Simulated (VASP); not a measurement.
# Si4Ru: relaxation of cell and atoms with PBE

The system is Si4Ru.

```
Si Ru
1.0
     2.87825    0.00000    0.00000
    -1.43913    2.49264    0.00000
     0.00000    0.00000    9.25497
Si Ru
4 1
Direct
  0.33333 0.66667 0.86586
  0.33333 0.66667 0.37680
  0.66667 0.33333 0.13414
  0.66667 0.33333 0.62320
  0.00000 0.00000 0.00000
```

The cell was generated, and may not be a known phase.

| Item | Value |
| --- | --- |
| Program | VASP 6.6.1 |
| Task | relaxation of cell and atoms |
| Functional | PBE |
| Potentials or basis | VASP PAW PBE potentials, release 64 (Si, Ru_pv) |
| Cutoff | 500 eV |
| k mesh | 6 × 6 × 2 |
| Occupations | gaussian, width 0.2 eV |
| Spin | no spin polarisation |
| Dipole correction | no |
| Further INCAR settings | ALGO = Normal; EDIFF = 1e-07; IBRION = 2; EDIFFG = -0.08; NSW = 36; ISIF = 3 |

```
Relaxed volume                        : 14.24 Å³/atom
Relaxed cell                          : a = 2.977 Å, b = 2.977 Å, c = 9.274 Å, α = 90.00°, β = 90.00°, γ = 120.00°
Space group after relaxing (to 0.1 Å) : P-3m1 (No. 164)
Energy gained by relaxing             : 1321.2 meV/atom
Ionic steps                           : 19
Pressure after relaxing               : -0.1 GPa
Largest force after relaxing          : 0.043 eV/Å
Band gap on the k mesh                : zero (bands 15 and 16 overlap by 6.41 eV)
```

Forces on the atoms (eV/Å):
```
Si   0.000  0.000 -0.019
Si   0.000  0.000 -0.043
Si   0.000  0.000  0.019
Si   0.000  0.000  0.043
Ru   0.000  0.000  0.000
```

Stress tensor (GPa, compression positive):
```
-0.13  0.00  0.00
 0.00 -0.13  0.00
 0.00  0.00 -0.06
```

The path:
| step | energy change (eV) | largest force (eV/Å) | pressure (GPa) | volume (Å³) |
| --- | --- | --- | --- | --- |
| 1 | 0.0000 | 12.5580 | 63.77 | 66.40 |
| 2 | 1.0108 | 1.0329 | -20.54 | 131.21 |
| 3 | -5.3899 | 0.4214 | -13.45 | 87.76 |
| 4 | -5.5595 | 1.0192 | -9.88 | 84.86 |
| 5 | -5.6134 | 1.7846 | -5.15 | 81.88 |
| 6 | -5.6146 | 1.6906 | -5.75 | 82.21 |
| 7 | -6.0518 | 1.2718 | -3.63 | 77.35 |
| 8 | -6.3211 | 0.8723 | 2.61 | 70.39 |
| 9 | -6.4303 | 0.6025 | -1.05 | 71.26 |
| 10 | -6.4553 | 0.5653 | -3.23 | 71.88 |
| 11 | -6.5499 | 0.3166 | -0.52 | 70.53 |
| 12 | -6.5288 | 0.8921 | 4.66 | 68.89 |
| 13 | -6.5730 | 0.2434 | 1.04 | 69.96 |
| 14 | -6.5746 | 0.2348 | 1.69 | 69.75 |
| 15 | -6.5898 | 0.4272 | 1.23 | 70.43 |
| 16 | -6.5899 | 0.4142 | 1.26 | 70.38 |
| 17 | -6.6009 | 0.2188 | -0.50 | 71.24 |
| 18 | -6.6016 | 0.1646 | -1.02 | 71.50 |
| 19 | -6.6058 | 0.0428 | -0.11 | 71.19 |

Final structure:
```
Si Ru
1.0
     2.97729    0.00000    0.00000
    -1.48865    2.57841    0.00000
     0.00000    0.00000    9.27372
Si Ru
4 1
Direct
  0.33333 0.66667 0.80948
  0.33333 0.66667 0.39924
  0.66667 0.33333 0.19052
  0.66667 0.33333 0.60076
  0.00000 0.00000 0.00000
```

Levels at points of the mesh, in eV from the Fermi level:
```csv
k point,band 13,band 14,band 15,band 16,band 17,band 18
"(0.00, 0.00, 0.00)",-1.17,1.47,4.76,4.76,4.94,5.87
"(0.50, 0.00, 0.00)",-1.54,-0.66,-0.24,0.61,0.88,2.25
"(0.00, 0.00, 0.50)",-1.17,0.55,4.66,4.66,6.03,6.29
"(0.50, 0.00, 0.50)",-2.42,-2.37,0.61,1.14,2.11,2.12
```

Wall time 5.2 min on 1 thread of Intel Xeon 8481C, on a shared host, peak memory 0.21 GiB.

Caveat: the k points lie up to 0.41 Å⁻¹ apart in the final cell, too coarse for converged energies and pressures of a metal; the relaxation stopped at a loose force limit of 0.08 eV/Å, so its end isn't a converged minimum.
